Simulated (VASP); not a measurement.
# MgSe in VASP: a series of runs

Runs on MgSe. Level: r2SCAN. Tasks: single point.

Program: VASP 6.6.1. These are calculated values, not measurements. Logs are shortened: lines on timing, memory, paths and dates and some standing lists are left out, and cuts for length are marked.

## Step 1: The cell of the first run

The structure is tetragonal, space group I4/mmm (No. 139). Conventional cell: a = 3.947 Å, b = 3.947 Å, c = 5.407 Å, α = 90.00°, β = 90.00°, γ = 90.00°. Within 3.6 Å of Mg (site symmetry 4/mmm) lie 6 Se at 2.70 to 2.79 Å. Se (site symmetry 4/mmm) has 6 Mg at 2.70 to 2.79 Å within 3.6 Å.

## Step 2: Single point, r2SCAN (in-plane strain +0.02)

File POSCAR:

```
MgSe
1.0
    2.7908250525      2.7908250525      0.0000000000
   -2.7908250525      2.7908250525      0.0000000000
    0.0000000000      2.7908250525      2.7032697567
Mg Se
1 1
Direct
    0.0000000000      0.0000000000      0.0000000000
    0.5000000000      0.5000000000      0.0000000000
```

File INCAR.step1:

```
SYSTEM = MgSe
PREC = Accurate
ENCUT = 660
ISMEAR = 0
SIGMA = 0.01
LREAL = .FALSE.
LASPH = .TRUE.
NELM = 120
NBANDS = 11
GGA = PE
ALGO = Normal
EDIFF = 1E-5
LWAVE = .TRUE.
LCHARG = .FALSE.
GGA_COMPAT = .FALSE.
```

File INCAR.step2:

```
SYSTEM = MgSe
PREC = Accurate
ENCUT = 660
EDIFF = 1E-6
ISMEAR = 0
SIGMA = 0.01
LREAL = .FALSE.
LASPH = .TRUE.
NELM = 120
ALGO = Normal
ISIF = 2
LWAVE = .FALSE.
LCHARG = .FALSE.
METAGGA = R2SCAN
LMIXTAU = .TRUE.
NBANDS = 11
ISTART = 1
GGA_COMPAT = .FALSE.
```

File KPOINTS:

```
regular mesh
0
G
  8 8 8
  0 0 0
```

Potentials or basis: VASP PAW PBE potentials, release 64 (Mg, Se).

Command:

```
$ cat potpaw_PBE.64/Mg/POTCAR potpaw_PBE.64/Se/POTCAR > POTCAR
$ cp INCAR.step1 INCAR
$ mpirun -np 1 vasp_std > vasp.out
$ cp INCAR.step2 INCAR
$ mpirun -np 1 vasp_std > vasp.out
```

OUTCAR:

```text
SYSTEM = MgSe
   PREC = Accurate
   ENCUT = 660
   EDIFF = 1E-6
   ISMEAR = 0
   LREAL = .FALSE.
   LASPH = .TRUE.
   NELM = 120
   ISIF = 2
   METAGGA = R2SCAN
   ISTART = 1

 ion  position               nearest neighbor table
   1  0.000  0.000  0.000-   2 2.70   2 2.70   2 2.79   2 2.79   2 2.79   2 2.79
   2  0.500  0.500  0.000-   1 2.70   1 2.70   1 2.79   1 2.79   1 2.79   1 2.79

  LATTYP: Found a body centered tetragonal cell.
 ALAT       =     3.9468226395
 C/A-ratio  =     1.3698460780

  Lattice vectors:

 A1 = (   2.7908250525,   0.0000000000,  -2.7032697567)
 A2 = (  -2.7908250525,   0.0000000000,  -2.7032697567)
 A3 = (   0.0000000000,   2.7908250525,   2.7032697567)

Analysis of symmetry for initial positions (statically):
=====================================================================
 Subroutine PRICEL returns:
 Original cell was already a primitive cell.

 Routine SETGRP: Setting up the symmetry group for a
 body centered tetragonal supercell.

 Subroutine GETGRP returns: Found 16 space group operations
 (whereof 16 operations were pure point group operations)
 out of a pool of 16 trial point group operations.

The static configuration has the point symmetry D_4h.

Analysis of symmetry for dynamics (positions and initial velocities):
=====================================================================
 Subroutine PRICEL returns:
 Original cell was already a primitive cell.

 Routine SETGRP: Setting up the symmetry group for a
 body centered tetragonal supercell.

 Subroutine GETGRP returns: Found 16 space group operations
 (whereof 16 operations were pure point group operations)
 out of a pool of 16 trial point group operations.

The dynamic configuration has the point symmetry D_4h.

 Subroutine INISYM returns: Found 16 space group operations
 (whereof 16 operations are pure point group operations),
 and found     1 'primitive' translations

----------------------------------------------------------------------------------------

                                     Primitive cell

  volume of cell :      42.1099

  direct lattice vectors                    reciprocal lattice vectors
     2.790825052  2.790825052  0.000000000     0.179158489  0.179158489 -0.184961193
    -2.790825052  2.790825052  0.000000000    -0.179158489  0.179158489 -0.184961193
     0.000000000  2.790825052  2.703269757     0.000000000  0.000000000  0.369922387

  length of vectors
     3.946822639  3.946822639  3.885404979     0.313697580  0.313697580  0.369922387

  position of ions in fractional coordinates (direct lattice)
     0.000000000  0.000000000  0.000000000
     0.500000000  0.500000000  0.000000000

  ion indices of the primitive-cell ions
   primitive index   ion index
                 1           1
                 2           2

----------------------------------------------------------------------------------------

 KPOINTS: regular mesh

Automatic generation of k-mesh.
 Grid dimensions read from file:
 generate k-points for:    8    8    8

 Generating k-lattice:

  Cartesian coordinates                     Fractional coordinates (reciprocal lattice)
     0.022394811  0.022394811 -0.023120149     0.125000000  0.000000000  0.000000000
    -0.022394811  0.022394811 -0.023120149     0.000000000  0.125000000  0.000000000
     0.000000000  0.000000000  0.046240298     0.000000000  0.000000000  0.125000000

  Length of vectors
     0.039212197  0.039212197  0.046240298

  Shift w.r.t. Gamma in fractional coordinates (k-lattice)
     0.000000000  0.000000000  0.000000000

 Subroutine IBZKPT returns following result:
 ===========================================

 Found     59 irreducible k-points:

 Following reciprocal coordinates:
            Coordinates               Weight
  0.000000  0.000000  0.000000      1.000000
  0.125000  0.000000  0.000000      8.000000
  0.250000  0.000000  0.000000      8.000000
  0.375000  0.000000  0.000000      8.000000
  0.500000  0.000000  0.000000      4.000000
  0.125000  0.125000  0.000000      8.000000
[... 16 lines left out ...]
  0.250000  0.000000  0.125000      4.000000
  0.375000  0.000000  0.125000      8.000000
 [... further k-points ...]
   k-points           NKPTS =     59   k-points in BZ     NKDIM =     59   number of bands    NBANDS=     11
   number of dos      NEDOS =    301   number of ions     NIONS =      2
   total plane-waves  NPLWV =  46656
   dimension x,y,z NGX =    36 NGY =   36 NGZ =   36
   dimension x,y,z NGXF=    72 NGYF=   72 NGZF=   72
   ions per type =               1   1
   NGX,Y,Z   is equivalent  to a cutoff of  15.16, 15.16, 15.40 a.u.
   NGXF,Y,Z  is equivalent  to a cutoff of  30.33, 30.33, 30.81 a.u.
 SYSTEM =  MgSe
   PREC   = accura    normal or accurate (medium, high low for compatibility)
   ISTART =      1    job   : 0-new  1-cont  2-samecut
   ICHARG =      0    charge: 1-file 2-atom 10-const
   ISPIN  =      1    spin polarized calculation?
   LNONCOLLINEAR =      F non collinear calculations
   LSORBIT =      F    spin-orbit coupling
   LASPH  =      T    aspherical Exc in radial PAW
   ENCUT  =  660.0 eV  48.51 Ry    6.96 a.u.   8.27  8.27  8.14*2*pi/ulx,y,z
   NELM   =    120;   NELMIN=  2; NELMDL=  0     # of ELM steps
   EDIFF  = 0.1E-05   stopping-criterion for ELM
   LREAL  =      F    real-space projection
   EDIFFG = 0.1E-04   stopping-criterion for IOM
   NSW    =      0    number of steps for IOM
   IBRION =     -1    ionic relax: 0-MD 1-quasi-New 2-CG
   NFREE  =      0    steps in history (QN), initial steepest desc. (CG)
   ISIF   =      2    stress and relaxation
   ISYM   =      2    0-nonsym 1-usesym 2-fastsym
   POTIM  = 0.5000    time-step for ionic-motion
   TEBEG  =    0.0;   TEEND  =   0.0 temperature during run
   PSTRESS=    0.0 pullay stress
   NELECT =       8.0000    total number of electrons
   NUPDOWN=      -1.0000    fix difference up-down
   EMIN   =  10.00;   EMAX   =-10.00  energy-range for DOS
   EFERMI =   0.00;   METHOD = LEGACY
   ISMEAR =     0;   SIGMA  =   0.01  broadening in eV -4-tet -1-fermi 0-gaus
   EFERMI_NEDOS =   21; number of points for ismear=-14 and -15
   IALGO  =     38    algorithm
   IMIX   =      4    mixing-type and parameters
     AMIX     =   0.40;   BMIX     =  1.00
     AMIX_MAG =   1.60;   BMIX_MAG =  1.00
  volume/ion in A,a.u.               =      21.05       142.09
  Fermi-wavevector in a.u.,A,eV,Ry     =   0.941116  1.778452 12.050678  0.885700
  Thomas-Fermi vector in A             =   2.068595
   LORBIT       =      0    0 simple, 1 ext, 2 COOP (PROOUT), +10 PAW based schemes
   METAGGA = R2SCAN    functional components
   LHFCALC =     F    Hartree Fock is set to
   AEXX    =    0.0000 exact exchange contribution
   IVDW    =     0    specifies the selected vdW correction
   LEPSILON=     F    determine dielectric tensor
   LRPA    =     F    only Hartree local field effects (RPA)
 non-spin polarized calculation
 Gauss-broadening in eV      SIGMA  =   0.01
  energy-cutoff  :      660.00
  volume of cell :       42.11
 maximum number of plane-waves:      1647
 NGX is ok and might be reduce to    36
   NGX = 17   NGY = 17   NGZ = 17

 number of electron       8.0000000 magnetization

 Free energy of the ion-electron system (eV)
  ---------------------------------------------------
  ext. energy  EPLUGINS =         0.00000000
  ---------------------------------------------------
  free energy    TOTEN  =       -21.36621383 eV

  energy without entropy =      -21.36621383  energy(sigma->0) =      -21.36621383

 E-fermi :   2.7560     XC(G=0):  -9.6872

 val. band max:        2.7005072770   @ k =   0.0000   0.0000   0.0000
 cond. band min:       4.9499340489   @ k =   0.0000   0.0000   0.5000
 fundamental gap:      2.2494267719
 Fermi energy:         2.7560293244

 k-point     1 :       0.0000    0.0000    0.0000
  band No.  band energies     occupation
      1     -10.5262      2.00000
      2       2.5318      2.00000
      3       2.7005      2.00000
      4       2.7005      2.00000
      5       5.8630      0.00000
      6      10.5864      0.00000
      7      10.5864      0.00000
      8      10.8933      0.00000
      9      12.9014      0.00000
     10      13.3669      0.00000
     11      14.3589      0.00000

 k-point     2 :       0.1250    0.0000    0.0000
  band No.  band energies     occupation
      1     -10.3977      2.00000
      2       1.5196      2.00000
      3       2.5166      2.00000
      4       2.5858      2.00000
      5       6.7656      0.00000
      6      10.3720      0.00000
      7      10.7701      0.00000
      8      11.0282      0.00000
      9      12.0451      0.00000
     10      12.3484      0.00000
     11      14.2330      0.00000

 k-point     3 :       0.2500    0.0000    0.0000
  band No.  band energies     occupation
      1     -10.0555      2.00000
      2      -0.2243      2.00000
      3       2.3366      2.00000
      4       2.3387      2.00000
      5       7.3807      0.00000
      6      10.1061      0.00000
      7      10.4607      0.00000
      8      11.0178      0.00000
      9      12.8613      0.00000
     10      12.8657      0.00000
     11      13.5089      0.00000

 k-point     4 :       0.3750    0.0000    0.0000
  band No.  band energies     occupation
      1      -9.6517      2.00000
      2      -1.5892      2.00000
      3       2.1179      2.00000
      4       2.1830      2.00000
      5       7.2145      0.00000
      6       9.3967      0.00000
      7       9.7491      0.00000
      8      12.0107      0.00000
      9      13.7477      0.00000
     10      14.7901      0.00000
     11      14.9036      0.00000

 k-point     5 :       0.5000    0.0000    0.0000
  band No.  band energies     occupation
      1      -9.4588      2.00000
      2      -2.1166      2.00000
      3       2.0344      2.00000
      4       2.1234      2.00000
      5       7.1005      0.00000
      6       9.1467      0.00000
      7       9.4921      0.00000
      8      11.9979      0.00000
      9      14.8676      0.00000
     10      17.2468      0.00000
     11      17.3826      0.00000
[... 211 lines left out ...]
 k-point    21 :       0.5000    0.5000    0.0000
  band No.  band energies     occupation
      1      -9.1828      2.00000
      2      -1.4716      2.00000
      3       0.8226      2.00000
      4       1.1128      2.00000
      5       5.0930      0.00000
      6       7.3225      0.00000
      7      14.9815      0.00000
      8      15.1566      0.00000
      9      15.7281      0.00000
     10      16.1051      0.00000
     11      18.8230      0.00000

 k-point    22 :       0.0000    0.0000    0.1250
  band No.  band energies     occupation
      1     -10.3461      2.00000
      2       1.4628      2.00000
      3       2.3330      2.00000
      4       2.3330      2.00000
      5       7.1566      0.00000
      6       9.8329      0.00000
      7      11.1405      0.00000
      8      11.2496      0.00000
      9      11.2497      0.00000
     10      13.1826      0.00000
     11      14.9611      0.00000

 k-point    23 :       0.2500    0.0000    0.1250
  band No.  band energies     occupation
      1     -10.2058      2.00000
      2       0.7234      2.00000
      3       1.8252      2.00000
      4       2.5783      2.00000
      5       7.7184      0.00000
      6      10.0452      0.00000
      7      10.5316      0.00000
      8      10.6713      0.00000
      9      11.1922      0.00000
     10      13.4682      0.00000
     11      15.7047      0.00000

 k-point    24 :       0.3750    0.0000    0.1250
  band No.  band energies     occupation
      1      -9.8411      2.00000
      2      -0.6316      2.00000
      3       1.4073      2.00000
      4       2.3213      2.00000
      5       8.1651      0.00000
      6       9.5032      0.00000
      7       9.9005      0.00000
      8      10.9163      0.00000
      9      12.4387      0.00000
     10      14.9306      0.00000
     11      15.4439      0.00000

 [... further k-points ...]

------------------------ aborting loop because EDIFF is reached ----------------------------------------

  FORCE on cell =-STRESS in cart. coord.  units (eV):
  Direction    XX          YY          ZZ          XY          YZ          ZX
  --------------------------------------------------------------------------------------
  -------------------------------------------------------------------------------------
  Total       -0.7203473     -0.7203473     -0.0724042      0.0000000      0.0000000     -0.0000000
  in kB      -27.4074050    -27.4074050     -2.7547968      0.0000000      0.0000000     -0.0000000
  external PRESSURE =     -19.1898689 kB  Pullay stress =       0.0000000 kB

 VOLUME and BASIS-vectors are now :
 -----------------------------------------------------------------------------
  energy-cutoff  :      660.00
  volume of cell :       42.11
      direct lattice vectors                 reciprocal lattice vectors
     2.790825052  2.790825052  0.000000000     0.179158489  0.179158489 -0.184961193
    -2.790825052  2.790825052  0.000000000    -0.179158489  0.179158489 -0.184961193
     0.000000000  2.790825052  2.703269757     0.000000000  0.000000000  0.369922387

 POSITION                                       TOTAL-FORCE (eV/Angst)
 -----------------------------------------------------------------------------------
      0.00000      0.00000      0.00000        -0.000000      0.000000      0.000000
      0.00000      2.79083      0.00000         0.000000     -0.000000      0.000000
 -----------------------------------------------------------------------------------
    total drift:                               -0.000000      0.000000     -0.000000

  FREE ENERGIE OF THE ION-ELECTRON SYSTEM (eV)
  ---------------------------------------------------
  free  energy   TOTEN  =       -21.3662138260 eV

  energy  without entropy=      -21.3662138260  energy(sigma->0) =      -21.36621383
```

Run time: 56 s. Hardware: 1 thread of Intel Xeon 6975P-C (Granite Rapids), shared host; peak memory 0.23 GiB.

Results:

```yaml
Free_energy: -21.3662 eV
Pressure: -1.9 GPa
Band_gap_on_the_k_mesh: 2.25 eV (least direct gap 3.16 eV)
```

Stress tensor (GPa, compression positive):
```
-2.74  0.00  0.00
 0.00 -2.74  0.00
 0.00  0.00 -0.28
```

Caveat: the cell differs from its parent crystal (in-plane strain +0.02); the PAW data sets were made with another functional, which shifts forces and pressure a little. A k mesh can miss the band edges.

## Step 3: Single point, r2SCAN

This run uses another cell than the first one, of 20.48 Å³/atom.

File POSCAR:

```
MgSe
1.0
    2.7361029926      2.7361029926      0.0000000000
   -2.7361029926      2.7361029926      0.0000000000
    0.0000000000      2.7361029926      2.7361029926
Mg Se
1 1
Direct
    0.0000000000      0.0000000000      0.0000000000
    0.5000000000      0.5000000000      0.0000000000
```

File INCAR.step1:

```
SYSTEM = MgSe
PREC     = Accurate       ! precision mode
ENCUT    = 660            ! plane-wave cutoff, eV
ISMEAR   = -1             ! smearing method
SIGMA    = 0.08           ! smearing width, eV
LREAL    = .False.        ! projectors in reciprocal space
LASPH    = .True.         ! aspherical terms in the spheres
NELM     = 120            ! most SCF steps
NBANDS   = 11             ! bands
GGA      = PE             ! functional
ALGO     = Normal         ! electronic algorithm
EDIFF    = 1E-5           ! SCF threshold, eV
LWAVE    = .True.         ! write WAVECAR
LCHARG   = .False.        ! write CHGCAR
GGA_COMPAT= .False.
```

File INCAR.step2:

```
SYSTEM = MgSe
PREC     = Accurate       ! precision mode
ENCUT    = 660            ! plane-wave cutoff, eV
EDIFF    = 1E-6           ! SCF threshold, eV
ISMEAR   = -1             ! smearing method
SIGMA    = 0.08           ! smearing width, eV
LREAL    = .False.        ! projectors in reciprocal space
LASPH    = .True.         ! aspherical terms in the spheres
NELM     = 120            ! most SCF steps
ALGO     = Normal         ! electronic algorithm
ISIF     = 2              ! what is computed and relaxed
LWAVE    = .False.        ! write WAVECAR
LCHARG   = .False.        ! write CHGCAR
METAGGA  = R2SCAN         ! meta-GGA
LMIXTAU  = .True.       
NBANDS   = 11             ! bands
ISTART   = 1            
GGA_COMPAT= .False.
```

File KPOINTS:

```
regular mesh
0
Gamma
  12 12 12
  0 0 0
```

Potentials or basis: VASP PAW PBE potentials, release 64 (Mg, Se).

Command:

```
$ cat potpaw_PBE.64/Mg/POTCAR potpaw_PBE.64/Se/POTCAR > POTCAR
$ cp INCAR.step1 INCAR
$ mpirun -np 1 vasp_std > vasp.out
$ cp INCAR.step2 INCAR
$ mpirun -np 1 vasp_std > vasp.out
```

It took 56 s on 1 thread of Intel Xeon 6975P-C (Granite Rapids), shared host; peak memory 0.22 GiB.

It converged, with:

```yaml
Free_energy: -21.3817 eV
Pressure: -0.3 GPa
Band_gap_on_the_k_mesh: 2.44 eV (least direct gap 3.41 eV)
```

Levels at points of the mesh, in eV from the valence-band top:
```
           k point  band 2  band 3  band 4  band 5  band 6  band 7
(0.00, 0.00, 0.00)    0.00    0.00    0.00    3.41    8.03    8.03
(0.50, 0.00, 0.00)   -4.91   -0.60   -0.60    4.51    6.70    6.70
(0.50, 0.50, 0.00)   -4.26   -1.79   -1.79    2.44    4.56   12.74
```

Caveat: the PAW data sets were made with another functional, which shifts forces and pressure a little.
